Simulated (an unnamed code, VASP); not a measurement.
Two plane-wave programs on BeCdS4

```
CELL_PARAMETERS angstrom
3.17304 -3.31741 0.00000
3.17304 3.31741 0.00000
0.00000 0.00000 4.83258
ATOMIC_POSITIONS crystal
Be 0.50000 0.50000 0.50000
Cd 0.00000 0.00000 0.00000
S 0.74100 0.50100 0.67300
S 0.25900 0.49900 0.67300
S 0.49900 0.25900 0.32700
S 0.50100 0.74100 0.32700
```

Change from the starting cell: species swapped into the RbBH4 type (C222, No. 21).

Alike in both runs: task relaxation of cell and atoms; functional PBE; k mesh 4 × 4 × 4; occupations gaussian, width 0.2 eV; no spin polarisation.

```csv
,VASP,unnamed code
version,VASP 6.6.1,unnamed code
potentials or method,"VASP PAW PBE potentials, release 64 (Be, Cd_sv_GW, S)","scalar-relativistic, plane waves, PAW"
plane-wave cutoff (eV),630,420
valence electrons in the cell,46,46
```

|  | VASP | unnamed code | unnamed code less VASP |
| --- | --- | --- | --- |
| gap on the k mesh at the Fermi level, each at its own relaxed structure (eV) | 1.00 | 0.76 | -0.239 |
| relaxed volume (Å³/atom) | 22.93 | 22.83 | -0.104 |
| relaxed length of the cell vector where the two differ most in proportion (Å) | 6.314 | 6.383 | +0.0688 |

Noted on VASP's run: the volume moved by over 15 %.

How long it took:

|  | VASP | unnamed code |
| --- | --- | --- |
| wall time | not given | 106 s |
| run on | 1 core | 1 thread |
| processor | AMD EPYC 7571 | Arm Neoverse V2 |
| launch command | `mpirun -np 1 vasp_std > vasp.out` | `dft run input.yaml --threads 1 --pin off --max-ram 2560MiB --backend cpu --events-out ev --progress --plain --runs-dir out` |

Each run was timed once on a host shared with other jobs, which can slow it. The unnamed code's time covers its whole relaxation, of 14 steps. The unnamed code was a development build.
